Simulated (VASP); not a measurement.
Set up this calculation in VASP 6.6.1, as the native input.

```
Task                               : single point
Functional                         : HSE06
Potentials or basis                : VASP PAW PBE potentials, release 64 (Si, C)
Cutoff                             : 520 eV
k mesh                             : 6 × 6 × 2
Occupations                        : fermi-dirac, width 0.02 eV
Spin                               : no spin polarisation
Dipole correction                  : no
Grid for exact exchange (PRECFOCK) : Normal
Further INCAR settings             : ALGO = Normal; EDIFF = 1e-06; NBANDS = 16
Share of exact exchange            : 0.25
Screening parameter                : 0.2079 1/Å
```

Crystal: SiC.

```
Si C
1.0
     3.13734    0.00000    0.00000
    -1.56867    2.71701    0.00000
     0.00000    0.00000    4.93272
Si C
2 2
Direct
  0.33333 0.66667 0.25000
  0.66667 0.33333 0.75000
  0.66667 0.33333 0.25000
  0.33333 0.66667 0.75000
```

The input as run:

POSCAR

```
SiC
1.0
    3.1373352533      0.0000000000      0.0000000000
   -1.5686676266      2.7170120295      0.0000000000
    0.0000000000      0.0000000000      4.9327190645
Si C
2 2
Direct
    0.3333333333      0.6666666667      0.2500000000
    0.6666666667      0.3333333333      0.7500000000
    0.6666666667      0.3333333333      0.2500000000
    0.3333333333      0.6666666667      0.7500000000
```

INCAR.step1

```
ALGO = Normal
EDIFF = 1E-5
ENCUT = 520
GGA = PE
ISIF = 2
ISMEAR = -1
LASPH = T
LCHARG = F
LREAL = F
LWAVE = T
NBANDS = 16
NELM = 100
PREC = Accurate
SIGMA = 0.02
```

INCAR.step2

```
ALGO = Normal
EDIFF = 1E-6
ENCUT = 520
GGA = PE
HFSCREEN = 0.2079
ISIF = 2
ISMEAR = -1
ISTART = 1
LASPH = T
LCHARG = F
LHFCALC = T
LREAL = F
LWAVE = F
NBANDS = 16
NELM = 100
PREC = Accurate
PRECFOCK = Normal
SIGMA = 0.02
```

KPOINTS

```
k-points
0
Gamma
  6 6 2
```

Potentials or basis: VASP PAW PBE potentials, release 64 (Si, C).

Command:

```sh
$ cat potpaw_PBE.64/Si/POTCAR potpaw_PBE.64/C/POTCAR > POTCAR
$ cp INCAR.step1 INCAR
$ mpirun -np 1 vasp_std > vasp.out
$ cp INCAR.step2 INCAR
$ mpirun -np 1 vasp_std > vasp.out
```

It gave:

| Property | Result |
| --- | --- |
| Pressure | -1.5 GPa |
| Band gap on the k mesh | 0.55 eV (least direct gap 2.43 eV) |

Caveat: the k points lie up to 0.64 Å⁻¹ apart; the PAW data sets were made with another functional, which shifts forces and pressure a little.

It took 15 min on 1 thread of Intel(R) Xeon(R) Platinum 8259CL CPU @ 2.50GHz (Skylake/Cascade Lake), on a shared host, peak memory 0.25 GiB.
